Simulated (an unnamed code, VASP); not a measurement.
# Yb in VASP and in the unnamed code

The input INCAR:

```
SYSTEM = Yb
PREC     = Accurate       ! precision mode
ENCUT    = 520            ! plane-wave cutoff, eV
EDIFF    = 1E-7           ! SCF threshold, eV
ISMEAR   = 1              ! smearing method
SIGMA    = 0.1            ! smearing width, eV
LREAL    = .FALSE.        ! projectors in reciprocal space
LASPH    = .TRUE.         ! aspherical terms in the spheres
NELM     = 150            ! most SCF steps
ALGO     = Normal         ! electronic algorithm
ISIF     = 2              ! what is computed and relaxed
LWAVE    = .FALSE.        ! write WAVECAR
LCHARG   = .FALSE.        ! write CHGCAR
ISPIN    = 2              ! spin polarisation
MAGMOM   = 1              ! initial moments
LORBIT   = 11             ! projections on sites
LMAXMIX  = 6              ! l up to which the mixer works
LDAU     = .TRUE.         ! DFT+U
LDAUTYPE = 2            
LDAUL    = 3              ! shell
LDAUU    = 4              ! U, eV
LDAUJ    = 0            
LDAUPRINT= 1            
GGA      = RE             ! functional
NBANDS   = 22             ! bands
```

The input KPOINTS:

```
Automatic mesh
0
G
  8 8 8
  0 0 0
```

The input POSCAR:

```
Yb
1.0
    0.0000000000      2.7431000000      2.7431000000
    2.7431000000      0.0000000000      2.7431000000
    2.7431000000      2.7431000000      0.0000000000
Yb
1
Direct
    0.0000000000      0.0000000000      0.0000000000
```

Contents of input.yaml:

```yaml
crystal:
  lattice:
    - [0.0, 2.7431, 2.7431]
    - [2.7431, 0.0, 2.7431]
    - [2.7431, 2.7431, 0.0]
  atoms:
    - { symbol: Yb, position: [0.0, 0.0, 0.0], spin: 1.0 }
hamiltonian:
  xc: revpbe
  pseudopotentials: { kind: paw, level: accurate }
  hubbard:
    sites: [{ species: Yb, l: f, u_eff: 4.0 }]
    projectors: all-electron-ortho-atomic
magnetization:
  spin_polarized: true
kpoints:
  mp_grid: { grid: [8, 8, 8] }
scf:
  occupations: { method: cold, width: 0.1 }
output:
  forces: true
  stress: true
  eigenvalues: true
  bader: true
  populations: intrinsic
basis:
  xc_grid: 3
```

Alike in both runs: functional revPBE; k mesh 8 × 8 × 8; collinear spin; Hubbard terms Yb f U = 4.0 eV.

|  | VASP | unnamed code |
| --- | --- | --- |
| version | VASP 6.6.1 | unnamed code |
| potentials or method | VASP PAW PBE potentials, release 64 (Yb) | unnamed-code PAW earlier set |
| plane-wave cutoff (eV) | 520 | 900 |
| occupations | methfessel-paxton of order 1, width 0.1 eV | cold, width 0.1 eV |
| valence electrons in the cell | 24 | 24 |
| task | single point | atomic charges |

The unnamed code gave:

| Quantity | Value |
| --- | --- |
| gap on the k mesh at the Fermi level (eV) | none |
| pressure (GPa) | 0.0 |
| net moment per atom (μB) | 0.00 |

Estimate VASP's values.

gap on the k mesh at the Fermi level (eV): none; pressure (GPa): -0.1; net moment per atom (μB): 0.00.

VASP's potentials were made for PBE, not for revPBE. The programs project onto different local orbitals, so the same U acts differently, and such runs can settle in different states. A gap of «none» marks a metal or a gap that the smearing closes.

Spin-orbit coupling is off throughout. Noted on the unnamed code's run: the magnetic or orbital state may not be the lowest.

How long it took:

- unnamed code: 46 s of wall time on 1 thread of an Intel Xeon Platinum 8581C (Emerald Rapids), started by `dft run input.yaml --threads 1 --pin off --max-ram 2560MiB --backend cpu --events-out ev --progress --plain --runs-dir out`.

Each run was timed once on a shared host, so it is rough. A time includes anything else that the run computed. The unnamed code was a development build. These times show the scale of the cost.
